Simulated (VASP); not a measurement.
# Ni (Fm-3m) in VASP: single point with LDA

Aim: the single point of Ni with LDA.

Program: VASP 6.6.1. These are calculated values, not measurements. Logs are shortened: lines on timing, memory, paths and dates and some standing lists are left out, and cuts for length are marked.

### 1 The cell of the first run

Symmetry: Fm-3m, No. 225, cubic system. Conventional cell: a = 3.542 Å, b = 3.542 Å, c = 3.542 Å, α = 90.00°, β = 90.00°, γ = 90.00°. Within 3.3 Å of Ni (site symmetry m-3m) lie 12 Ni at 2.50 Å.

### 2 Single point, LDA, non-collinear spin, typed start

INCAR

```
ALGO = Normal
EDIFF = 1E-6
ENCUT = 600
GGA_COMPAT = False
ISIF = 2
ISMEAR = -1
LASPH = True
LCHARG = False
LMAXMIX = 4
LNONCOLLINEAR = True
LORBIT = 11
LREAL = False
LWAVE = False
MAGMOM = -0.298 0.941 -1.259 1.119 -0.624 -2.602 1.628 0.766 0.61 -0.236 0.52 -0.185
NBANDS = 54
NELM = 200
PREC = Accurate
SIGMA = 0.1
```

KPOINTS

```
k-points
0
Gamma
  3 3 3
```

POSCAR

```
Ni
1.0
    3.5418000000      0.0000000000      0.0000000000
    0.0000000000      3.5418000000      0.0000000000
    0.0000000000      0.0000000000      3.5418000000
Ni
4
Direct
    0.0000000000      0.0000000000      0.0000000000
    0.0000000000      0.5000000000      0.5000000000
    0.5000000000      0.0000000000      0.5000000000
    0.5000000000      0.5000000000      0.0000000000
```

Potentials or basis: VASP PAW LDA potentials, release 64 (Ni).

Command:

```sh
$ cat potpaw_LDA.64/Ni/POTCAR > POTCAR
$ mpirun -np 1 vasp_ncl > vasp.out
```

OUTCAR:

```text
EDIFF = 1E-6
   ENCUT = 600
   ISIF = 2
   ISMEAR = -1
   LASPH = True
   LNONCOLLINEAR = True
   LORBIT = 11
   LREAL = False
   NELM = 200
   PREC = Accurate

 ion  position               nearest neighbor table
   1  0.000  0.000  0.000-   2 2.50   3 2.50   4 2.50   2 2.50   3 2.50   2 2.50   4 2.50   2 2.50
                             3 2.50   4 2.50   3 2.50   4 2.50
   2  0.000  0.500  0.500-   1 2.50   3 2.50   4 2.50   1 2.50   4 2.50   1 2.50   3 2.50   1 2.50
                             3 2.50   4 2.50   4 2.50   3 2.50
   3  0.500  0.000  0.500-   1 2.50   2 2.50   4 2.50   1 2.50   4 2.50   2 2.50   4 2.50   4 2.50
                             1 2.50   2 2.50   1 2.50   2 2.50
   4  0.500  0.500  0.000-   1 2.50   2 2.50   3 2.50   2 2.50   3 2.50   1 2.50   3 2.50   3 2.50
                             1 2.50   2 2.50   2 2.50   1 2.50

  LATTYP: Found a simple cubic cell.
 ALAT       =     3.5418000000

  Lattice vectors:

 A1 = (   3.5418000000,   0.0000000000,   0.0000000000)
 A2 = (   0.0000000000,   3.5418000000,   0.0000000000)
 A3 = (   0.0000000000,   0.0000000000,   3.5418000000)

Analysis of symmetry for initial positions (statically):
=====================================================================
 Subroutine PRICEL returns following result:

  LATTYP: Found a face centered cubic cell.
 ALAT       =     3.5418000000

  Lattice vectors:

 A1 = (   1.7709000000,  -1.7709000000,   0.0000000000)
 A2 = (   1.7709000000,   0.0000000000,   1.7709000000)
 A3 = (   0.0000000000,  -1.7709000000,   1.7709000000)

   4 primitive cells build up your supercell.

 Routine SETGRP: Setting up the symmetry group for a
 simple cubic supercell.

 Subroutine GETGRP returns: Found 48 space group operations
 (whereof 48 operations were pure point group operations)
 out of a pool of 48 trial point group operations.

The static configuration has the point symmetry O_h .

Analysis of symmetry for dynamics (positions and initial velocities):
=====================================================================
 Subroutine PRICEL returns following result:

  LATTYP: Found a face centered cubic cell.
 ALAT       =     3.5418000000

  Lattice vectors:

 A1 = (   1.7709000000,  -1.7709000000,   0.0000000000)
 A2 = (   1.7709000000,   0.0000000000,   1.7709000000)
 A3 = (   0.0000000000,  -1.7709000000,   1.7709000000)
[... 148 lines left out ...]
  energy-cutoff  :      600.00
  volume of cell :       44.43
 maximum number of plane-waves:      3006
   NGX = 15   NGY = 15   NGZ = 15

 number of electron      39.9999983 magnetization       1.0748652      0.9983876     -1.7866704

 Free energy of the ion-electron system (eV)
  ---------------------------------------------------
  ext. energy  EPLUGINS =         0.00000000
  ---------------------------------------------------
  free energy    TOTEN  =       -26.31246949 eV

  energy without entropy =      -26.09359939  energy(sigma->0) =      -26.20303444

 E-fermi :   8.6536     XC(G=0): -13.4893

 val. band max:        8.6000120777   @ k =   0.0000  -0.3333   0.3333
 cond. band min:       8.6578635463   @ k =   0.3333   0.0000   0.0000
 fundamental gap:      0.0578514686
 Fermi energy:         8.6536162795

 k-point     1 :       0.0000    0.0000    0.0000
  band No.  band energies     occupation
      1      -0.1005      1.00000
      2      -0.0731      1.00000
      3       4.2463      1.00000
      4       4.2463      1.00000
      5       4.2464      1.00000
      6       4.6064      1.00000
[... 759 lines left out ...]
     51      15.4650      0.00000
     52      15.7331      0.00000
 [bands above 52 left out]

------------------------ aborting loop because EDIFF is reached ----------------------------------------

  FORCE on cell =-STRESS in cart. coord.  units (eV):
  Direction    XX          YY          ZZ          XY          YZ          ZX
  --------------------------------------------------------------------------------------
  -------------------------------------------------------------------------------------
  Total       -5.6837404     -5.6836090     -5.6837217     -0.0000035      0.0000026     -0.0000025
  in kB     -204.9617015   -204.9569607   -204.9610266     -0.0001245      0.0000937     -0.0000890
  external PRESSURE =    -204.9598963 kB  Pullay stress =       0.0000000 kB

 VOLUME and BASIS-vectors are now :
 -----------------------------------------------------------------------------
  energy-cutoff  :      600.00
  volume of cell :       44.43
      direct lattice vectors                 reciprocal lattice vectors
     3.541800000  0.000000000  0.000000000     0.282342312  0.000000000  0.000000000
     0.000000000  3.541800000  0.000000000     0.000000000  0.282342312  0.000000000
     0.000000000  0.000000000  3.541800000     0.000000000  0.000000000  0.282342312

 POSITION                                       TOTAL-FORCE (eV/Angst)
 -----------------------------------------------------------------------------------
      0.00000      0.00000      0.00000         0.000000      0.000000      0.000000
      0.00000      1.77090      1.77090         0.000000      0.000000      0.000000
      1.77090      0.00000      1.77090         0.000000      0.000000      0.000000
      1.77090      1.77090      0.00000         0.000000      0.000000      0.000000
 -----------------------------------------------------------------------------------
    total drift:                                0.000000      0.000000      0.000000

  FREE ENERGIE OF THE ION-ELECTRON SYSTEM (eV)
  ---------------------------------------------------
  free  energy   TOTEN  =       -26.3124694925 eV

  energy  without entropy=      -26.0935993904  energy(sigma->0) =      -26.20303444

 total charge

# of ion       s       p       d       tot
------------------------------------------
    1        0.493   0.475   8.318   9.285
    2        0.493   0.475   8.318   9.285
    3        0.493   0.475   8.318   9.285
    4        0.493   0.475   8.318   9.285
--------------------------------------------------
tot          1.970   1.900  33.271  37.141

 magnetization (x)

# of ion       s       p       d       tot
------------------------------------------
    1       -0.004  -0.010   0.286   0.273
    2       -0.004  -0.010   0.286   0.273
    3       -0.004  -0.010   0.286   0.273
    4       -0.004  -0.010   0.286   0.273
--------------------------------------------------
tot         -0.014  -0.039   1.144   1.091

 magnetization (y)

# of ion       s       p       d       tot
------------------------------------------
    1       -0.003  -0.009   0.266   0.253
    2       -0.003  -0.009   0.266   0.253
    3       -0.003  -0.009   0.266   0.253
    4       -0.003  -0.009   0.266   0.253
--------------------------------------------------
tot         -0.013  -0.037   1.063   1.013

 magnetization (z)

# of ion       s       p       d       tot
------------------------------------------
    1        0.006   0.016  -0.476  -0.453
    2        0.006   0.016  -0.476  -0.453
    3        0.006   0.016  -0.476  -0.453
    4        0.006   0.016  -0.476  -0.453
--------------------------------------------------
tot          0.024   0.065  -1.902  -1.813
```

stdout:

```text
POSCAR found type information on POSCAR Ni
 POSCAR found :  1 types and       4 ions
 scaLAPACK will be used
 LDA part: xc-table for (Slater(with rela. corr.)+CA(PZ))
 , standard interpolation
 POSCAR, INCAR and KPOINTS ok, starting setup
 FFT: planning ... GRIDC
 FFT: planning ... GRID_SOFT
 FFT: planning ... GRID
 WAVECAR not read
 entering main loop
```

Run time: 1.9 min. Hardware: 1 thread of Intel Xeon 8481C, shared host; peak memory 0.24 GiB.

What came out:

```
Free energy                                           : -26.3125 eV
Pressure                                              : -20.5 GPa
Band gap on the k mesh                                : zero (bands 40 and 41 overlap by 0.63 eV)
Net moment                                            : 2.31 μB per cell
Valence electrons inside the program's atomic spheres : Ni 9.29
```

Levels at points of the mesh, in eV from the Fermi level:
| k point | band 38 | band 39 | band 40 | band 41 | band 42 | band 43 | band 44 | band 45 |
| --- | --- | --- | --- | --- | --- | --- | --- | --- |
| (0.00, 0.00, 0.00) | 0.40 | 0.40 | 0.40 | 0.40 | 0.40 | 2.53 | 2.53 | 2.53 |

Moments on the atoms (μB; x, y, z):
```
Ni   0.27  0.25 -0.45
Ni   0.27  0.25 -0.45
Ni   0.27  0.25 -0.45
Ni   0.27  0.25 -0.45
```

Caveat: the k points lie up to 0.59 Å⁻¹ apart, too coarse for converged energies and pressures of a metal.

The gap in the log of VASP goes by the Fermi energy; the results here count the filled bands.